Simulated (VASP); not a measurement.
# AgRh (P-6m2) in VASP: relaxation of cell and atoms with PBE

Aim: the relaxation of cell and atoms of AgRh with PBE.

Everything below comes from runs of VASP 6.6.1. Logs are shortened: lines on timing, memory, paths and dates and some standing lists are left out, and cuts for length are marked.

## Step 1: The cell of the first run

The structure is hexagonal, space group P-6m2 (No. 187). The conventional cell has a = 2.778 Å, b = 2.778 Å, c = 4.809 Å, α = 90.00°, β = 90.00°, γ = 120.00°. Within 3.7 Å of Ag (site symmetry -6m2) lie 6 Ag at 2.78 Å and 6 Rh at 2.89 Å. Within 3.7 Å of Rh (site symmetry -6m2) lie 6 Rh at 2.78 Å and 6 Ag at 2.89 Å.

## Step 2: Relaxation of cell and atoms, PBE, target pressure 5 GPa, at which the enthalpy is minimised

The input, INCAR:

```
ALGO     = Normal         # electronic algorithm
EDIFF    = 1E-7           # SCF threshold, eV
EDIFFG   = -0.01          # ionic threshold
ENCUT    = 500            # plane-wave cutoff, eV
GGA      = PE             # functional
GGA_COMPAT= F            
IBRION   = 2              # ionic algorithm
ISIF     = 3              # what is computed and relaxed
ISMEAR   = 1              # smearing method
LASPH    = T              # aspherical terms in the spheres
LCHARG   = F              # write CHGCAR
LREAL    = F              # projectors in reciprocal space
LWAVE    = F              # write WAVECAR
NELM     = 120            # most SCF steps
NELMIN   = 4            
NSW      = 100            # ionic steps
PREC     = Accurate       # precision mode
PSTRESS  = 50.0         
SIGMA    = 0.1            # smearing width, eV
```

The input, KPOINTS:

```
k-points
0
Gamma
  11 11 6
```

The input, POSCAR:

```
AgRh
1.0
    2.7775880000      0.0000000000      0.0000000000
   -1.3887940000      2.4054620000      0.0000000000
    0.0000000000      0.0000000000      4.8086020000
Ag Rh
1 1
Direct
    0.0000000000      0.0000000000      0.5000000000
    0.6666666667      0.3333333333      0.0000000000
```

Potentials or basis: VASP PAW PBE potentials, release 64 (Ag, Rh_pv).

Command:

```
$ cat potpaw_PBE.64/Ag/POTCAR potpaw_PBE.64/Rh_pv/POTCAR > POTCAR
$ mpirun -np 1 vasp_std > vasp.out
```

OUTCAR:

```text
EDIFF = 1E-7
   EDIFFG = -0.01
   ENCUT = 500
   GGA = PE
   IBRION = 2
   ISIF = 3
   ISMEAR = 1
   LASPH = T
   LREAL = F
   NELM = 120
   NELMIN = 4
   NSW = 100
   PREC = Accurate
   PSTRESS = 50.0

 ion  position               nearest neighbor table
   1  0.000  0.000  0.500-   2 2.89   2 2.89   2 2.89   2 2.89   2 2.89   2 2.89
   2  0.667  0.333  0.000-   1 2.89   1 2.89   1 2.89   1 2.89   1 2.89   1 2.89

  LATTYP: Found a hexagonal cell.
 ALAT       =     2.7775880000
 C/A-ratio  =     1.7312149966

  Lattice vectors:

 A1 = (   2.7775880000,   0.0000000000,   0.0000000000)
 A2 = (  -1.3887940000,   2.4054620000,   0.0000000000)
 A3 = (   0.0000000000,   0.0000000000,   4.8086020000)

Analysis of symmetry for initial positions (statically):
=====================================================================
 Subroutine PRICEL returns:
 Original cell was already a primitive cell.

 Routine SETGRP: Setting up the symmetry group for a
 hexagonal supercell.

 Subroutine GETGRP returns: Found 12 space group operations
 (whereof 12 operations were pure point group operations)
 out of a pool of 24 trial point group operations.

The static configuration has the point symmetry D_3h.

Analysis of symmetry for dynamics (positions and initial velocities):
=====================================================================
 Subroutine PRICEL returns:
 Original cell was already a primitive cell.

 Routine SETGRP: Setting up the symmetry group for a
 hexagonal supercell.

 Subroutine GETGRP returns: Found 12 space group operations
 (whereof 12 operations were pure point group operations)
 out of a pool of 24 trial point group operations.

The dynamic configuration has the point symmetry D_3h.

 Subroutine INISYM returns: Found 12 space group operations
 (whereof 12 operations are pure point group operations),
 and found     1 'primitive' translations

----------------------------------------------------------------------------------------

                                     Primitive cell

  volume of cell :      32.1281

  direct lattice vectors                    reciprocal lattice vectors
     2.777588000  0.000000000  0.000000000     0.360024597  0.207860278  0.000000000
    -1.388794000  2.405462000  0.000000000     0.000000000  0.415720556  0.000000000
     0.000000000  0.000000000  4.808602000     0.000000000  0.000000000  0.207960651

  length of vectors
[... 83 lines left out ...]
   LREAL  =      F    real-space projection
   EDIFFG = -.1E-01   stopping-criterion for IOM
   NSW    =    100    number of steps for IOM
   IBRION =      2    ionic relax: 0-MD 1-quasi-New 2-CG
   NFREE  =      1    steps in history (QN), initial steepest desc. (CG)
   ISIF   =      3    stress and relaxation
   ISYM   =      2    0-nonsym 1-usesym 2-fastsym
   POTIM  = 0.5000    time-step for ionic-motion
   TEBEG  =    0.0;   TEEND  =   0.0 temperature during run
   PSTRESS=   50.0 pullay stress
   NELECT =      26.0000    total number of electrons
   NUPDOWN=      -1.0000    fix difference up-down
   EMIN   =  10.00;   EMAX   =-10.00  energy-range for DOS
   EFERMI =   0.00;   METHOD = LEGACY
   ISMEAR =     1;   SIGMA  =   0.10  broadening in eV -4-tet -1-fermi 0-gaus
   EFERMI_NEDOS =   21; number of points for ismear=-14 and -15
   IALGO  =     38    algorithm
   IMIX   =      4    mixing-type and parameters
     AMIX     =   0.40;   BMIX     =  1.00
     AMIX_MAG =   1.60;   BMIX_MAG =  1.00
  volume/ion in A,a.u.               =      16.06       108.41
  Fermi-wavevector in a.u.,A,eV,Ry     =   1.525589  2.882945 31.666498  2.327422
  Thomas-Fermi vector in A             =   2.633739
   LORBIT       =      0    0 simple, 1 ext, 2 COOP (PROOUT), +10 PAW based schemes
   GGA     = PE    functional components
   LHFCALC =     F    Hartree Fock is set to
   AEXX    =    0.0000 exact exchange contribution
   IVDW    =     0    specifies the selected vdW correction
   LEPSILON=     F    determine dielectric tensor
   LRPA    =     F    only Hartree local field effects (RPA)
 conjugate gradient relaxation of ions
 non-spin polarized calculation
 Methfessel and Paxton  Order N= 1 SIGMA  =   0.10
  energy-cutoff  :      500.00
  volume of cell :       32.13
 maximum number of plane-waves:       833
   NGX = 11   NGY = 11   NGZ = 17

--------------------------------------- Ionic step        1  -------------------------------------------

 number of electron      25.9999993 magnetization

 Free energy of the ion-electron system (eV)
  ---------------------------------------------------
  ext. energy  EPLUGINS =         0.00000000
  ---------------------------------------------------
  free energy    TOTEN  =        -9.43913533 eV

  energy without entropy =       -9.44086874  energy(sigma->0) =       -9.43971313

------------------------ aborting loop because EDIFF is reached ----------------------------------------

  FORCE on cell =-STRESS in cart. coord.  units (eV):
  Direction    XX          YY          ZZ          XY          YZ          ZX
  --------------------------------------------------------------------------------------
  -------------------------------------------------------------------------------------
  Total       -0.4478296     -0.4478297     -0.5837219      0.0000000      0.0000000     -0.0000000
  in kB      -22.3325443    -22.3325486    -29.1092781      0.0000000      0.0000000     -0.0000000
  external PRESSURE =     -74.5914570 kB  Pullay stress =      50.0000000 kB
[... 25 lines left out ...]
--------------------------------------- Ionic step        2  -------------------------------------------

 number of electron      26.0000008 magnetization

 E-fermi :  10.5399     XC(G=0): -13.4803

 val. band max:       10.5237550165   @ k =   0.1818   0.0909   0.0000
 cond. band min:      10.5786926856   @ k =   0.2727   0.0000   0.0000
 fundamental gap:      0.0549376691
 Fermi energy:        10.5398506629

 k-point     1 :       0.0000    0.0000    0.0000
  band No.  band energies     occupation
      1     -35.3182      2.00000
      2     -35.2040      2.00000
      3     -35.2040      2.00000
      4       2.6044      2.00000
      5       4.1243      2.00000
      6       5.8756      2.00000
[... 622 lines left out ...]
--------------------------------------- Ionic step        6  -------------------------------------------

 number of electron      26.0000000 magnetization

 Free energy of the ion-electron system (eV)
  ---------------------------------------------------
  ext. energy  EPLUGINS =         0.00000000
  ---------------------------------------------------
  free energy    TOTEN  =        -9.42943470 eV

  energy without entropy =       -9.43107401  energy(sigma->0) =       -9.42998113

 E-fermi :   9.4967     XC(G=0): -13.0819

 val. band max:        9.4829588567   @ k =   0.1818   0.0909   0.0000
 cond. band min:       9.5292174254   @ k =   0.2727   0.0000   0.0000
 fundamental gap:      0.0462585687
 Fermi energy:         9.4967465801

 k-point     1 :       0.0000    0.0000    0.0000
  band No.  band energies     occupation
      1     -36.2202      2.00000
      2     -36.1733      2.00000
      3     -36.1733      2.00000
      4       2.0551      2.00000
      5       3.5389      2.00000
      6       5.1188      2.00000
[... 504 lines left out ...]
  energy  without entropy=       -9.4310740060  energy(sigma->0) =       -9.42998113

  enthalpy is  TOTEN    =        -8.4726618498 eV   P V=        0.9567728474

 reached required accuracy - stopping structural energy minimisation
```

OSZICAR:

```text
N       E                     dE             d eps       ncg     rms          rms(c)
DAV:   1     0.205249956727E+03    0.20525E+03   -0.15854E+04  2176   0.159E+03
DAV:   2    -0.662904970401E+01   -0.21188E+03   -0.20833E+03  2274   0.410E+02
[... 57 lines left out ...]
   5 F= -.84726546E+01 E0= -.84732090E+01  d E =-.851230E-03
       N       E                     dE             d eps       ncg     rms          rms(c)
DAV:   1    -0.942954236984E+01   -0.51097E-04   -0.39243E-03  2249   0.553E-01    0.581E-02
DAV:   2    -0.942945788012E+01    0.84490E-04   -0.12458E-04  2278   0.101E-01    0.277E-02
DAV:   3    -0.942943693221E+01    0.20948E-04   -0.60963E-05  2246   0.739E-02    0.130E-02
DAV:   4    -0.942943459966E+01    0.23326E-05   -0.14122E-05  2315   0.418E-02    0.433E-03
DAV:   5    -0.942943469718E+01   -0.97519E-07   -0.64087E-07  2262   0.696E-03
   6 F= -.84726618E+01 E0= -.84732083E+01  d E =-.858453E-03
```

Wall time 97 s (1 thread of Intel Xeon (Emerald Rapids), shared host); peak memory 0.17 GiB.

Results:

| Item | Value |
| --- | --- |
| Free energy | -9.4294 eV |
| Relaxed volume | 15.33 Å³/atom |
| Relaxed cell | a = 2.743 Å, b = 2.743 Å, c = 4.705 Å, α = 90.00°, β = 90.00°, γ = 120.00° |
| Space group after relaxing (to 0.1 Å) | P-6m2 (No. 187) |
| Energy change on relaxing (the run minimises the enthalpy) | +4.9 meV/atom |
| Ionic steps | 6 |
| Pressure after relaxing | 5.1 GPa |
| Band gap on the k mesh | zero (bands 13 and 14 overlap by 1.42 eV) |

The path:
```
step  energy change (eV)  largest force (eV/Å)  pressure (GPa)  volume (Å³)
   1              0.0000                0.0000           -2.46        32.13
   2              0.1472                0.0000           19.03        28.77
   3              0.0090                0.0000            4.91        30.71
   4              0.0099                0.0000            5.07        30.68
   5              0.0096                0.0000            5.06        30.66
   6              0.0097                0.0000            5.06        30.66
```

Final structure:
```xyz
2
Lattice="2.7430 0.0000 0.0000 -1.3715 2.3755 0.0000 0.0000 0.0000 4.7050" Properties=species:S:1:pos:R:3 pbc="T T T"
Ag    0.0000    0.0000    2.3525
Rh    1.3715    0.7918    0.0000
```

Levels at points of the mesh, in eV from the Fermi level:
| k point | band 9 | band 10 | band 11 | band 12 | band 13 | band 14 | band 15 | band 16 | band 17 |
| --- | --- | --- | --- | --- | --- | --- | --- | --- | --- |
| (0.00, 0.00, 0.00) | -3.15 | -3.15 | -1.87 | -1.87 | 0.14 | 0.14 | 0.19 | 5.84 | 16.73 |
| (0.00, 0.00, 0.50) | -3.26 | -3.26 | -2.59 | -1.63 | -1.63 | 0.10 | 0.10 | 12.15 | 13.19 |

Caveat: the cell is relaxed towards a set pressure, so the run minimises the enthalpy, not the energy.

The gap in the log of VASP goes by the Fermi energy; the results here count the filled bands.